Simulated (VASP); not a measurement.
# WC in VASP: further runs

WC is run at these levels: PBE; tasks: single point.

All numbers are computed with VASP 6.6.1; they aren't measurements. Logs are shortened: lines on timing, memory, paths and dates and some standing lists are left out, and cuts for length are marked.

## 1. The cell of the first run

The cell holds a slab with vacuum, 16 atoms: a = 5.776 Å, b = 5.776 Å, c = 16.238 Å, α = 90.00°, β = 90.00°, γ = 120.00°.

## 2. Single point, PBE

Input file INCAR:

```
SYSTEM = WC
PREC = Accurate
ENCUT = 520
EDIFF = 1E-7
ISMEAR = -1
SIGMA = 0.1
LREAL = Auto
LASPH = .True.
NELM = 100
ALGO = Normal
ISIF = 2
LWAVE = .False.
LCHARG = .False.
GGA = PE
NBANDS = 86
```

Input file KPOINTS:

```
Automatic mesh
0
Gamma
  2 2 1
  0 0 0
```

Input file POSCAR:

```
WC
1.0
    5.7763200000      0.0000000000      0.0000000000
   -2.8881600000      5.0024400000      0.0000000000
    0.0000000000      0.0000000000     16.2384600000
W C
8 8
Direct
    0.0000000000      0.0000000000      0.0615821944
   -0.0170968474     -0.0212096497      0.2418148026
   -0.0000054614      0.4999960020      0.0615821944
   -0.0097509736      0.4905805967      0.2462671953
    0.5000069248      0.0000000000      0.0615821944
    0.4947107288      0.0016991708      0.2428801746
    0.5000014634      0.4999960020      0.0615821944
    0.4802269497      0.4852032208      0.2386617943
    0.3271071824      0.1578429726      0.1416698381
    0.3097568584      0.1552042603      0.3075353205
    0.3230071681      0.6517619402      0.1399209038
    0.3271606410      0.6587185453      0.3059588163
    0.8221231350      0.1674582804      0.1400687011
    0.8333598021      0.1633402899      0.3156456955
    0.8461392662      0.6722519411      0.1397053661
    0.8182955504      0.6508423889      0.3118768652
```

Potentials or basis: VASP PAW PBE potentials, release 64 (W_sv, C).

Launch:

```console
$ cat potpaw_PBE.64/W_sv/POTCAR potpaw_PBE.64/C/POTCAR > POTCAR
$ mpirun -np 1 vasp_std > vasp.out
```

OUTCAR:

```text
SYSTEM = WC
   PREC = Accurate
   ENCUT = 520
   EDIFF = 1E-7
   ISMEAR = -1
   LREAL = Auto
   LASPH = .True.
   NELM = 100
   ISIF = 2
   GGA = PE

 ion  position               nearest neighbor table
   1  0.000  0.000  0.062-  15 2.07   9 2.09  13 2.15   5 2.89   7 2.89   3 2.89   3 2.89   7 2.89
                             5 2.89   2 2.93
   2  0.983  0.979  0.242-  10 1.95  16 2.00  14 2.06  15 2.26   9 2.37  13 2.41   4 2.84   8 2.88
                             6 2.89   6 2.89   8 2.90   1 2.93   4 2.94
   3  1.000  0.500  0.062-  11 2.06  15 2.07  13 2.10   5 2.89   7 2.89   1 2.89   1 2.89   7 2.89
                             5 2.89   4 3.00
   4  0.990  0.491  0.246-  12 1.94  16 1.97  14 1.99  13 2.36  15 2.38  11 2.40   2 2.84   6 2.84
                             8 2.85   8 2.93   6 2.93   2 2.94   3 3.00
   5  0.500  0.000  0.062-  13 2.05   9 2.10  11 2.16   3 2.89   1 2.89   7 2.89   7 2.89   1 2.89
                             3 2.89   6 2.94
   6  0.495  0.002  0.243-  10 1.99  12 2.00  14 2.07   9 2.31  13 2.34  11 2.42   8 2.84   4 2.84
                             2 2.89   2 2.89   4 2.93   8 2.94   5 2.94
   7  0.500  0.500  0.062-  11 2.08  15 2.15   9 2.15   8 2.88   3 2.89   1 2.89   5 2.89   5 2.89
                             1 2.89   3 2.89
   8  0.480  0.485  0.239-  12 1.97  10 1.99  16 2.07   9 2.27  11 2.28  15 2.44   6 2.84   4 2.85
                             7 2.88   2 2.88   2 2.90   4 2.93   6 2.94
   9  0.327  0.158  0.142-   1 2.09   5 2.10   7 2.15   8 2.27   6 2.31   2 2.37
  10  0.310  0.155  0.308-   2 1.95   8 1.99   6 1.99
  11  0.323  0.652  0.140-   3 2.06   7 2.08   5 2.16   8 2.28   4 2.40   6 2.42
  12  0.327  0.659  0.306-   4 1.94   8 1.97   6 2.00
  13  0.822  0.167  0.140-   5 2.05   3 2.10   1 2.15   6 2.34   4 2.36   2 2.41
  14  0.833  0.163  0.316-   4 1.99   2 2.06   6 2.07
  15  0.846  0.672  0.140-   3 2.07   1 2.07   7 2.15   2 2.26   4 2.38   8 2.44
  16  0.818  0.651  0.312-   4 1.97   2 2.00   8 2.07

  LATTYP: Found a hexagonal cell.
 ALAT       =     5.7763200000
 C/A-ratio  =     2.8112119827

  Lattice vectors:

 A1 = (   5.7763200000,   0.0000000000,   0.0000000000)
 A2 = (  -2.8881600000,   5.0024400000,   0.0000000000)
 A3 = (   0.0000000000,   0.0000000000,  16.2384600000)

Analysis of symmetry for initial positions (statically):
=====================================================================
 Subroutine PRICEL returns:
 Original cell was already a primitive cell.

 Routine SETGRP: Setting up the symmetry group for a
 hexagonal supercell.

 Subroutine GETGRP returns: Found  1 space group operations
 (whereof  1 operations were pure point group operations)
 out of a pool of 24 trial point group operations.

The static configuration has the point symmetry C_1 .

Analysis of symmetry for dynamics (positions and initial velocities):
=====================================================================
 Subroutine PRICEL returns:
 Original cell was already a primitive cell.

 Routine SETGRP: Setting up the symmetry group for a
 hexagonal supercell.

 Subroutine GETGRP returns: Found  1 space group operations
 (whereof  1 operations were pure point group operations)
 out of a pool of 24 trial point group operations.

The dynamic configuration has the point symmetry C_1 .

 Subroutine INISYM returns: Found  1 space group operations
 (whereof  1 operations are pure point group operations),
 and found     1 'primitive' translations

----------------------------------------------------------------------------------------

                                     Primitive cell

  volume of cell :     469.2216

  direct lattice vectors                    reciprocal lattice vectors
     5.776320000  0.000000000  0.000000000     0.173120603  0.099951224  0.000000000
    -2.888160000  5.002440000  0.000000000     0.000000000  0.199902448  0.000000000
     0.000000000  0.000000000 16.238460000     0.000000000  0.000000000  0.061582194

  length of vectors
     5.776320000  5.776320121 16.238460000     0.199902452  0.199902448  0.061582194

  position of ions in fractional coordinates (direct lattice)
     0.000000000  0.000000000  0.061582194
     0.982903153  0.978790350  0.241814803
     0.999994539  0.499996002  0.061582194
     0.990249026  0.490580597  0.246267195
     0.500006925  0.000000000  0.061582194
     0.494710729  0.001699171  0.242880175
[... 8 lines left out ...]
     0.846139266  0.672251941  0.139705366
     0.818295550  0.650842389  0.311876865

  ion indices of the primitive-cell ions
   primitive index   ion index
                 1           1
                 2           2
                 3           3
                 4           4
                 5           5
                 6           6
[... 8 lines left out ...]
                15          15
                16          16

----------------------------------------------------------------------------------------

 KPOINTS: Automatic mesh

Automatic generation of k-mesh.
 Grid dimensions read from file:
 generate k-points for:    2    2    1

 Generating k-lattice:

  Cartesian coordinates                     Fractional coordinates (reciprocal lattice)
     0.086560301  0.049975612  0.000000000     0.500000000  0.000000000  0.000000000
     0.000000000  0.099951224  0.000000000     0.000000000  0.500000000  0.000000000
     0.000000000  0.000000000  0.061582194     0.000000000  0.000000000  1.000000000

  Length of vectors
     0.099951226  0.099951224  0.061582194

  Shift w.r.t. Gamma in fractional coordinates (k-lattice)
     0.000000000  0.000000000  0.000000000

 Subroutine IBZKPT returns following result:
 ===========================================

 Found      4 irreducible k-points:

 Following reciprocal coordinates:
            Coordinates               Weight
  0.000000  0.000000  0.000000      1.000000
  0.500000 -0.000000  0.000000      1.000000
  0.000000  0.500000  0.000000      1.000000
  0.500000  0.500000  0.000000      1.000000
   k-points           NKPTS =      4   k-points in BZ     NKDIM =      4   number of bands    NBANDS=     86
   number of dos      NEDOS =    301   number of ions     NIONS =     16
   total plane-waves  NPLWV = 290304
   dimension x,y,z NGX =    48 NGY =   48 NGZ =  126
   dimension x,y,z NGXF=    96 NGYF=   96 NGZF=  252
   ions per type =               8   8
   NGX,Y,Z   is equivalent  to a cutoff of  13.81, 13.81, 12.90 a.u.
   NGXF,Y,Z  is equivalent  to a cutoff of  27.63, 27.63, 25.80 a.u.
 SYSTEM =  WC
   PREC   = accura    normal or accurate (medium, high low for compatibility)
   ISTART =      0    job   : 0-new  1-cont  2-samecut
   ICHARG =      2    charge: 1-file 2-atom 10-const
   ISPIN  =      1    spin polarized calculation?
   LNONCOLLINEAR =      F non collinear calculations
   LSORBIT =      F    spin-orbit coupling
   LASPH  =      T    aspherical Exc in radial PAW
   ENCUT  =  520.0 eV  38.22 Ry    6.18 a.u.  10.74 10.74 30.19*2*pi/ulx,y,z
   NELM   =    100;   NELMIN=  2; NELMDL= -5     # of ELM steps
   EDIFF  = 0.1E-06   stopping-criterion for ELM
   LREAL  =      T    real-space projection
   EDIFFG = 0.1E-05   stopping-criterion for IOM
   NSW    =      0    number of steps for IOM
   IBRION =     -1    ionic relax: 0-MD 1-quasi-New 2-CG
   NFREE  =      0    steps in history (QN), initial steepest desc. (CG)
   ISIF   =      2    stress and relaxation
   ISYM   =      2    0-nonsym 1-usesym 2-fastsym
   POTIM  = 0.5000    time-step for ionic-motion
   TEBEG  =    0.0;   TEEND  =   0.0 temperature during run
   PSTRESS=    0.0 pullay stress
   NELECT =     144.0000    total number of electrons
   NUPDOWN=      -1.0000    fix difference up-down
   EMIN   =  10.00;   EMAX   =-10.00  energy-range for DOS
   EFERMI =   0.00;   METHOD = LEGACY
   ISMEAR =    -1;   SIGMA  =   0.10  broadening in eV -4-tet -1-fermi 0-gaus
   EFERMI_NEDOS =   21; number of points for ismear=-14 and -15
   IALGO  =     38    algorithm
   IMIX   =      4    mixing-type and parameters
     AMIX     =   0.40;   BMIX     =  1.00
     AMIX_MAG =   1.60;   BMIX_MAG =  1.00
  volume/ion in A,a.u.               =      29.33       197.90
  Fermi-wavevector in a.u.,A,eV,Ry     =   1.104256  2.086741 16.590683  1.219381
  Thomas-Fermi vector in A             =   2.240726
   LORBIT       =      0    0 simple, 1 ext, 2 COOP (PROOUT), +10 PAW based schemes
   GGA     = PE    functional components
[... 5 lines left out ...]
 non-spin polarized calculation
  energy-cutoff  :      520.00
  volume of cell :      469.22
 maximum number of plane-waves:     12661
 NGX is ok and might be reduce to    48

 number of electron     143.9999992 magnetization

 Free energy of the ion-electron system (eV)
  ---------------------------------------------------
  ext. energy  EPLUGINS =         0.00000000
  ---------------------------------------------------
  free energy    TOTEN  =      -162.26471109 eV

  energy without entropy =     -161.98243748  energy(sigma->0) =     -162.12357429

 E-fermi :   0.4551     XC(G=0):  -6.0898

 val. band max:        0.4063449532   @ k =   0.5000  -0.0000   0.0000
 cond. band min:       0.4570664797   @ k =   0.0000   0.5000   0.0000
 fundamental gap:      0.0507215265
 Fermi energy:         0.4551128663

 k-point     1 :       0.0000    0.0000    0.0000
  band No.  band energies     occupation
      1     -73.5796      2.00000
      2     -73.5220      2.00000
      3     -73.5209      2.00000
      4     -73.5071      2.00000
      5     -73.3970      2.00000
      6     -73.3344      2.00000
[... 76 lines left out ...]
     83       3.5557      0.00000
     84       3.9294      0.00000

 k-point     2 :       0.5000   -0.0000    0.0000
  band No.  band energies     occupation
      1     -73.5525      2.00000
      2     -73.5457      2.00000
      3     -73.5215      2.00000
      4     -73.5101      2.00000
      5     -73.3849      2.00000
      6     -73.3274      2.00000
[... 76 lines left out ...]
     83       2.5456      0.00000
     84       2.5939      0.00000

 k-point     3 :       0.0000    0.5000    0.0000
  band No.  band energies     occupation
      1     -73.5519      2.00000
      2     -73.5466      2.00000
      3     -73.5210      2.00000
      4     -73.5102      2.00000
      5     -73.3838      2.00000
      6     -73.3380      2.00000
[... 76 lines left out ...]
     83       2.4888      0.00000
     84       2.5277      0.00000

 k-point     4 :       0.5000    0.5000    0.0000
  band No.  band energies     occupation
      1     -73.5529      2.00000
      2     -73.5451      2.00000
      3     -73.5219      2.00000
      4     -73.5098      2.00000
      5     -73.3833      2.00000
      6     -73.3402      2.00000
[... 76 lines left out ...]
     83       2.5528      0.00000
     84       2.5701      0.00000
 [bands above 84 left out]

------------------------ aborting loop because EDIFF is reached ----------------------------------------

  FORCE on cell =-STRESS in cart. coord.  units (eV):
  Direction    XX          YY          ZZ          XY          YZ          ZX
  --------------------------------------------------------------------------------------
  -------------------------------------------------------------------------------------
  Total       12.0496565     10.7075500      0.0899305      0.3220588      2.1298392      1.1833520
  in kB       41.1440725     36.5613918      0.3070717      1.0996837      7.2724279      4.0406064
  external PRESSURE =      26.0041787 kB  Pullay stress =       0.0000000 kB

 VOLUME and BASIS-vectors are now :
 -----------------------------------------------------------------------------
  energy-cutoff  :      520.00
  volume of cell :      469.22
      direct lattice vectors                 reciprocal lattice vectors
     5.776320000  0.000000000  0.000000000     0.173120603  0.099951224  0.000000000
    -2.888160000  5.002440000  0.000000000     0.000000000  0.199902448  0.000000000
     0.000000000  0.000000000 16.238460000     0.000000000  0.000000000  0.061582194

 POSITION                                       TOTAL-FORCE (eV/Angst)
 -----------------------------------------------------------------------------------
      0.00000      0.00000      1.00000        -0.281491     -0.028699     -0.254567
      2.85066      4.89634      3.92670        -0.796296      1.015553     -0.670141
      4.33222      2.50120      1.00000        -0.069456     -0.262578     -0.302301
      4.30312      2.45410      3.99900        -0.638940     -0.472007     -2.425872
      2.88820      0.00000      1.00000        -0.232379     -0.333583     -0.164024
      2.85270      0.00850      3.94400         0.471928     -0.948097     -0.899085
[... 8 lines left out ...]
      2.94600      3.36290      2.26860        -0.991477     -0.619080      0.756302
      2.84700      3.25580      5.06440        -0.625283     -0.009223      0.029055
 -----------------------------------------------------------------------------------
    total drift:                                0.004517     -0.002219     -0.010942

  FREE ENERGIE OF THE ION-ELECTRON SYSTEM (eV)
  ---------------------------------------------------
  free  energy   TOTEN  =      -162.2647110947 eV

  energy  without entropy=     -161.9824374782  energy(sigma->0) =     -162.12357429
```

It took 5.9 min on 1 thread of AMD EPYC 9R45 (Zen 5), shared host; peak memory 0.59 GiB.

Results:

```
Free energy            : -162.2647 eV
Largest force          : 2.553 eV/Å
Band gap on the k mesh : zero (bands 72 and 73 overlap by 0.52 eV)
```

Forces on the atoms (eV/Å):
```
W   -0.281 -0.029 -0.255
W   -0.796  1.016 -0.670
W   -0.069 -0.263 -0.302
W   -0.639 -0.472 -2.426
W   -0.232 -0.334 -0.164
W    0.472 -0.948 -0.899
W    0.090 -0.247 -0.346
W    1.329  0.690  0.143
C    0.063  0.364  0.350
C    0.730  0.312  1.107
C    0.269  0.897  0.744
C    0.308  0.553  1.610
C    0.733 -0.317  1.000
C   -0.359 -0.595 -0.678
C   -0.991 -0.619  0.756
C   -0.625 -0.009  0.029
```

Caveat: the k points lie up to 0.63 Å⁻¹ apart, too coarse for converged energies and pressures of a metal; the atoms stand as in a frame of molecular dynamics; there is no dipole correction, which matters where the two faces differ; spin-orbit coupling is left out, which moves the levels of the heavy elements.

## 3. Single point, PBE

Input file INCAR:

```
SYSTEM = WC
PREC     = Accurate       ! precision mode
ENCUT    = 520            ! plane-wave cutoff, eV
EDIFF    = 1E-6           ! SCF threshold, eV
ISMEAR   = -1             ! smearing method
SIGMA    = 0.1            ! smearing width, eV
LREAL    = Auto         
LASPH    = .TRUE.         ! aspherical terms in the spheres
NELM     = 60             ! most SCF steps
ALGO     = Normal         ! electronic algorithm
ISIF     = 2              ! what is computed and relaxed
LWAVE    = .FALSE.        ! write WAVECAR
LCHARG   = .FALSE.        ! write CHGCAR
GGA      = PE             ! functional
NBANDS   = 86             ! bands
```

Input file KPOINTS:

```
regular mesh
0
G
  2 2 1
  0 0 0
```

Input file POSCAR:

```
WC
1.0
    5.7763200000      0.0000000000      0.0000000000
   -2.8881600000      5.0024400000      0.0000000000
    0.0000000000      0.0000000000     16.2384600000
W C
8 8
Direct
    0.0000000000      0.0000000000      0.0615821944
   -0.0160044812     -0.0039980490      0.2380398141
   -0.0000054614      0.4999960020      0.0615821944
   -0.0150768219      0.4913202357      0.2383969908
    0.5000069248      0.0000000000      0.0615821944
    0.4857280736     -0.0190706935      0.2417409040
    0.5000014634      0.4999960020      0.0615821944
    0.4856208033      0.4847034647      0.2423752006
    0.3351501280      0.1636801241      0.1458204781
    0.3050760269      0.1428302988      0.3138906029
    0.3360391905      0.6572592575      0.1423965080
    0.3252986915      0.6616771016      0.3134472111
    0.8105500536      0.1585426312      0.1441146513
    0.8102377704      0.1603417532      0.3065931129
    0.8460499899      0.6775093754      0.1408507950
    0.8247253224      0.6589584283      0.3080218198
```

Potentials or basis: VASP PAW PBE potentials, release 64 (W_sv, C).

Launch:

```console
$ cat potpaw_PBE.64/W_sv/POTCAR potpaw_PBE.64/C/POTCAR > POTCAR
$ mpirun -np 1 vasp_std > vasp.out
```

OUTCAR:

```text
SYSTEM = WC
   PREC = Accurate
   ENCUT = 520
   EDIFF = 1E-6
   ISMEAR = -1
   LREAL = Auto
   LASPH = .TRUE.
   NELM = 60
   ISIF = 2
   GGA = PE

 ion  position               nearest neighbor table
   1  0.000  0.000  0.062-  15 2.06   9 2.16  13 2.20   2 2.87   5 2.89   7 2.89   3 2.89   3 2.89
                             7 2.89   5 2.89
   2  0.984  0.996  0.238-  14 2.02  10 2.03  16 2.03  15 2.25  13 2.27   9 2.31   6 2.84   4 2.86
                             8 2.86   1 2.87   8 2.92   4 2.92   6 2.94
   3  1.000  0.500  0.062-  15 2.10  11 2.13  13 2.17   4 2.87   5 2.89   7 2.89   1 2.89   1 2.89
                             7 2.89   5 2.89
[... 573 lines left out ...]
  in kB       31.1037576     28.6909310     -6.9138902      1.9639794      6.5545414      6.4692695
  external PRESSURE =      17.6269328 kB  Pullay stress =       0.0000000 kB

 VOLUME and BASIS-vectors are now :
 -----------------------------------------------------------------------------
  energy-cutoff  :      520.00
  volume of cell :      469.22
      direct lattice vectors                 reciprocal lattice vectors
     5.776320000  0.000000000  0.000000000     0.173120603  0.099951224  0.000000000
    -2.888160000  5.002440000  0.000000000     0.000000000  0.199902448  0.000000000
     0.000000000  0.000000000 16.238460000     0.000000000  0.000000000  0.061582194

 POSITION                                       TOTAL-FORCE (eV/Angst)
 -----------------------------------------------------------------------------------
      0.00000      0.00000      1.00000        -0.081012      0.334950      0.032106
      2.80726      4.98244      3.86540         1.072328     -0.747294      0.976484
      4.33222      2.50120      1.00000         0.078043     -0.169912     -0.007381
      4.27022      2.45780      3.87120         0.863483      0.468443      0.688725
      2.88820      0.00000      1.00000        -0.431711     -0.292011      0.218178
     -0.02736      4.90704      3.92550        -1.603213      0.798930     -0.726756
[... 8 lines left out ...]
      2.93030      3.38920      2.28720        -0.657141     -0.935241      0.364059
      2.86070      3.29640      5.00180        -0.260457      0.129711      0.014498
 -----------------------------------------------------------------------------------
    total drift:                                0.000190     -0.001118     -0.013071

  FREE ENERGIE OF THE ION-ELECTRON SYSTEM (eV)
  ---------------------------------------------------
  free  energy   TOTEN  =      -162.3614404768 eV

  energy  without entropy=     -162.0674327461  energy(sigma->0) =     -162.21443661
```

stdout:

```text
POSCAR found type information on POSCAR W C
 POSCAR found :  2 types and      16 ions
 scaLAPACK will be used
 LDA part: xc-table for (Slater+PW92), standard interpolation
 POSCAR, INCAR and KPOINTS ok, starting setup
 FFT: planning ... GRIDC
 FFT: planning ... GRID_SOFT
 FFT: planning ... GRID
 WAVECAR not read
 entering main loop
```

Run time: 6 min. Hardware: 1 thread of AMD EPYC 9R45 (Zen 5), shared host; peak memory 0.59 GiB.

Results:

```
Free energy            : -162.3614 eV
Largest force          : 1.933 eV/Å
Band gap on the k mesh : zero (bands 72 and 73 overlap by 0.38 eV)
```

Forces in eV/Å, atoms in the order of the input:
```
W   -0.081  0.335  0.032
W    1.072 -0.747  0.976
W    0.078 -0.170 -0.007
W    0.863  0.468  0.689
W   -0.432 -0.292  0.218
W   -1.603  0.799 -0.727
W    0.184 -0.402  0.340
W   -0.177  0.251  0.179
C   -0.502  0.052 -0.678
C    0.153  0.560 -1.147
C   -0.637  0.181  0.126
C   -0.292 -1.026 -0.745
C    1.362  0.470 -0.584
C    0.928  0.326  0.949
C   -0.657 -0.935  0.364
C   -0.260  0.130  0.014
```

Caveat: the k points lie up to 0.63 Å⁻¹ apart; the atoms stand as in a frame of molecular dynamics; there is no dipole correction, which matters where the two faces differ; spin-orbit coupling is left out, which moves the levels of the heavy elements.

The gap in the log of VASP goes by the Fermi energy; the results here count the filled bands.